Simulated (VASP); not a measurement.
Wanted: the native input for a VASP 6.6.1 run.

```yaml
Task: relaxation of cell and atoms
Functional: PBE
Potentials_or_basis: VASP PAW PBE potentials, release 64 (Sr_sv, Sc_sv)
Cutoff: 600 eV
k_mesh: 3 × 3 × 4
Occupations: gaussian, width 0.1 eV
Spin: no spin polarisation
Dipole_correction: no
Further_INCAR_settings: ALGO = Normal; EDIFF = 1e-06; IBRION = 2; EDIFFG = -0.04; NSW = 90; ISIF = 3
```

The structure of SrSc lies in POSCAR:

```
SrSc
1.0
    6.0488750747      0.0000000000      0.0000000000
   -3.0244375374      5.2384794790      0.0000000000
    0.0000000000      0.0000000000      6.6372386682
Sr Sc
2 2
Direct
    0.3333333333      0.6666666667      0.2500000000
    0.6666666667      0.3333333333      0.7500000000
    0.3333333333      0.6666666667      0.7500000000
    0.6666666667      0.3333333333      0.2500000000
```

The input as run:

INCAR

```
PREC = Accurate
ENCUT = 600
EDIFF = 1E-6
ISMEAR = 0
SIGMA = 0.1
LREAL = False
LASPH = True
NELM = 60
ALGO = Normal
ISIF = 3
LWAVE = False
LCHARG = False
GGA = PE
IBRION = 2
NSW = 90
EDIFFG = -0.04
```

KPOINTS

```
Automatic mesh
0
Gamma
  3 3 4
```

Potentials or basis: VASP PAW PBE potentials, release 64 (Sr_sv, Sc_sv).

Command:

```console
$ cat potpaw_PBE.64/Sr_sv/POTCAR potpaw_PBE.64/Sc_sv/POTCAR > POTCAR
$ mpirun -np 1 vasp_std > vasp.out
```

It gave:

| Property | Result |
| --- | --- |
| Relaxed volume | 52.73 Å³/atom |
| Relaxed cell | a = 6.050 Å, b = 6.050 Å, c = 6.655 Å, α = 90.00°, β = 90.00°, γ = 120.00° |
| Space group after relaxing (to 0.1 Å) | P6_3/mmc (No. 194) |
| Energy gained by relaxing | 0.1 meV/atom |
| Ionic steps | 2 |
| Pressure after relaxing | 0.0 GPa |
| Band gap on the k mesh | zero (bands 21 and 22 overlap by 0.63 eV) |

Caveat: the k points lie up to 0.40 Å⁻¹ apart in the final cell, too coarse for converged energies and pressures of a metal.

Run time: 3.2 min on 1 thread of Intel(R) Xeon(R) Platinum 8375C CPU @ 2.90GHz (Ice Lake), with other jobs on the host, peak memory 0.38 GiB.
